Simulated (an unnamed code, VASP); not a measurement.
**Two plane-wave programs on Co**

```xyz
4
Lattice="2.4930 0.0000 0.0000 0.0000 4.0369 0.0000 0.0000 0.0000 18.8787" Properties=species:S:1:pos:R:3 pbc="T T T"
Co    0.0000    3.0277    8.1208
Co    1.2465    1.0092    8.6852
Co    1.2465    3.0277   10.1935
Co    0.0000    1.0092   10.7579
```

Alike in both runs: task single point; functional PBE; k mesh 15 × 9 × 1; occupations fermi-dirac, width 0.1 eV; collinear spin.

|  | VASP | unnamed code |
| --- | --- | --- |
| version | VASP 6.6.1 | unnamed code |
| potentials or method | VASP PAW PBE potentials, release 64 (Co) | PAW with the unnamed code's default frozen-core files, scalar-relativistic |
| plane-wave cutoff (eV) | 520 | 420 |
| valence electrons in the cell | 36 | 68 |

|  | VASP | unnamed code | unnamed code less VASP |
| --- | --- | --- | --- |
| rms of the force components (eV/Å) | 0.016 | 0.001 | -0.0154 |
| net moment per atom (μB) | 1.76 | 1.77 | +0.010 |
| size of the moment on the site where the two differ most (μB) | 1.71 | 1.77 | +0.062 |

Site moments also hang on the region over which each program counts them. Atom by atom the forces differ by 0.016 eV/Å (rms over components). The functional is the same, so the differences come from potentials, cutoffs and numerics. VASP's potentials hold 36 valence electrons a cell and the unnamed code's 68, so a difference there can come from the potentials and not from the codes. The unnamed code's warnings: slab cell height set.

Time and hardware:

- unnamed code: 46 s of wall time on 2 threads of an Arm Neoverse V2, started by `dft run input.yaml --threads 2 --pin off --max-ram 6144MiB --backend cpu --events-out ev --progress --plain --runs-dir out`.

Each run was timed once on a host shared with other jobs, which can slow it. A run may also have computed things that aren't shown. The unnamed code was a development build. These times show the scale of the cost.
